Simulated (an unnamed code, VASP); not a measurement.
**One calculation of HfNb3O3, two programs**

```
Hf Nb O
1.0
     3.39287   -3.39680   -0.07624
     3.39287    3.39680   -0.07624
    -3.31698    0.00000    4.59004
Hf Nb O
1 3 3
Direct
  0.08364 0.08364 0.96360
  0.57068 0.57068 0.10946
  0.76476 0.34404 0.53294
  0.34404 0.76476 0.53294
  0.37658 0.96093 0.28315
  0.96093 0.37658 0.28315
  0.72523 0.72523 0.86687
```

Change from the starting cell: species swapped into the Zn3SbN3 type (Cm, No. 8).

Alike in both runs: functional PBE; k mesh 4 × 4 × 4; occupations gaussian, width 0.2 eV; no spin polarisation.

The unnamed code relaxed the structure, and its values are those at the end. VASP's run is a single point on that final structure, the one shown.

|  | VASP | unnamed code |
| --- | --- | --- |
| version | VASP 6.6.1 | unnamed code |
| potentials or method | VASP PAW PBE potentials, release 64 (Hf_pv, Nb_sv, O) | scalar-relativistic, plane waves, PAW |
| plane-wave cutoff (eV) | 520 | 420 |
| valence electrons in the cell | 67 | 83 |

|  | VASP | unnamed code | unnamed code less VASP |
| --- | --- | --- | --- |
| gap on the k mesh at the Fermi level (eV) | none | none | - |
| pressure (GPa) | -0.6 | 0.1 | +0.70 |
| rms of the force components (eV/Å) | 0.077 | 0.037 | -0.0406 |

A gap of «none» marks a metal or a gap that the smearing closes. VASP's potentials hold 67 valence electrons a cell and the unnamed code's 83, so a difference there can come from the potentials and not from the codes.

The k mesh is coarse, so the values compare programs but aren't converged. Neither program's run includes spin-orbit coupling.

Time and hardware:

- unnamed code: 161 s of wall time on 1 thread of an Intel Xeon at 2.7 GHz, started by `dft run input.yaml --threads 1 --pin off --max-ram 2560MiB --backend cpu --events-out ev --progress --plain --runs-dir out`.

Each time is that of a single run on a shared host, so it is rough. The unnamed code's time covers its whole relaxation, of 13 steps. The unnamed code was a development build.
